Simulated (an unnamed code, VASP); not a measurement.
## NaMg5Cl11: VASP beside the unnamed code

```
CELL_PARAMETERS angstrom
7.33582 -0.10220 -0.17549
-0.10220 7.49018 -0.18605
-0.17549 -0.18605 8.05464
ATOMIC_POSITIONS crystal
Na 0.58254 0.98876 0.71153
Cl 0.79512 0.32821 0.86401
Cl 0.15350 0.50093 0.10365
Cl 0.51240 0.14623 0.10862
Cl 0.85099 0.11415 0.51846
Cl 0.93334 0.80476 0.71523
Cl 0.23879 0.35312 0.53509
Cl 0.62811 0.72530 0.10395
Cl 0.72109 0.47359 0.38003
Cl 0.22716 0.80200 0.35828
Cl 0.98767 0.98016 0.03822
Cl 0.33564 0.83422 0.79602
Mg 0.92955 0.47033 0.62424
Mg 0.32855 0.89919 0.08086
Mg 0.87167 0.69756 0.97710
Mg 0.82081 0.18945 0.22109
Mg 0.40380 0.53045 0.33674
```

Alike in both runs: task single point; functional PBE; k mesh 3 × 3 × 3; occupations fermi-dirac, width 0.1379 eV; no spin polarisation.

```csv
,VASP,unnamed code
version,VASP 6.6.1,unnamed code
potentials or method,"VASP PAW PBE potentials, release 64 (Na_pv, Cl, Mg)","scalar-relativistic, plane waves, PAW"
plane-wave cutoff (eV),520,420
valence electrons in the cell,94,136
```

```csv
,VASP,unnamed code,unnamed code less VASP
gap on the k mesh at the Fermi level (eV),3.37,3.38,+0.010
least direct gap on the mesh (eV),3.37,3.38,+0.010
rms of the force components (eV/Å),0.911,0.905,-0.0059
```

Atom by atom the forces differ by 0.011 eV/Å (rms over components). VASP's potentials hold 94 valence electrons a cell and the unnamed code's 136, so a difference there can come from the potentials and not from the codes.

Cost of the runs:

|  | VASP | unnamed code |
| --- | --- | --- |
| wall time | not given | 33 s |
| run on | 1 core | 2 threads |
| processor | virtual AMD Turin | Arm Neoverse V2 |
| launch command | `mpirun -np 1 vasp_std > vasp.out` | `dft run input.yaml --threads 2 --pin off --max-ram 5120MiB --backend cpu --events-out ev --progress --plain --runs-dir out` |

Each time is that of a single run on a host shared with other jobs, which can slow it. A run may also have computed things that aren't shown. The unnamed code was a development build. These times show the scale of the cost.
